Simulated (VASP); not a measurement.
Write the native input for VASP 6.6.1 that does the following.

```yaml
Task: single point
Functional: HSE06
Potentials_or_basis: VASP PAW PBE potentials, release 64 (Al, N)
Cutoff: 520 eV
k_mesh: 8 × 8 × 8
Occupations: gaussian, width 0.01 eV
Spin: no spin polarisation
Dipole_correction: no
Grid_for_exact_exchange_PRECFOCK: Normal
Further_INCAR_settings: ALGO = Normal; EDIFF = 1e-06; NBANDS = 11
Share_of_exact_exchange: 0.25
Screening_parameter: 0.2079 1/Å
```

The system is AlN.

```xyz
2
Lattice="-0.0248 2.0189 2.0189 2.0189 -0.0248 2.0189 1.9940 1.9940 0.0000" Properties=species:S:1:pos:R:3 pbc="T T T"
Al    0.0000    0.0000    0.0000
N     1.9940    1.9940    2.0189
```

This cell differs from its parent crystal: shear xy strain -2.5%.

These files were run (other wordings do the same):

POSCAR

```
AlN
1.0
   -0.0248320819      2.0188684454      2.0188684454
    2.0188684454     -0.0248320819      2.0188684454
    1.9940363635      1.9940363635      0.0000000000
Al N
1 1
Direct
    0.0000000000      0.0000000000      0.0000000000
    0.5000000000      0.5000000000      0.5000000000
```

INCAR.step1

```
SYSTEM = AlN
ALGO = Normal
EDIFF = 1E-5
ENCUT = 520
GGA = PE
ISIF = 2
ISMEAR = 0
LASPH = .True.
LREAL = .False.
LWAVE = .True.
NBANDS = 11
NELM = 100
PREC = Accurate
SIGMA = 0.01
```

INCAR.step2

```
SYSTEM = AlN
ALGO = Normal
EDIFF = 1E-6
ENCUT = 520
GGA = PE
HFSCREEN = 0.2079
ISIF = 2
ISMEAR = 0
ISTART = 1
LASPH = .True.
LCHARG = .True.
LELF = .True.
LHFCALC = .True.
LREAL = .False.
LVHAR = .True.
LWAVE = .False.
NBANDS = 11
NELM = 100
PREC = Accurate
PRECFOCK = Normal
SIGMA = 0.01
```

KPOINTS

```
k-points
0
Gamma
  8 8 8
  0 0 0
```

Potentials or basis: VASP PAW PBE potentials, release 64 (Al, N).

Run with:

```sh
$ cat potpaw_PBE.64/Al/POTCAR potpaw_PBE.64/N/POTCAR > POTCAR
$ cp INCAR.step1 INCAR
$ mpirun -np 1 vasp_std > vasp.out
$ cp INCAR.step2 INCAR
$ mpirun -np 1 vasp_std > vasp.out
```

It gave:

The pressure is -1.4 GPa and the band gap on the k mesh is 5.62 eV (least direct gap 7.06 eV).

Caveat: the cell differs from its parent crystal (shear xy strain -2.5%); the structure was generated, so it needn't be the stable form of AlN; the PAW data sets were made with another functional, which shifts forces and pressure a little.

It took 88 min on 1 thread of Oxide Virtual Turin-like Processor, with other jobs on the host, peak memory 0.22 GiB.
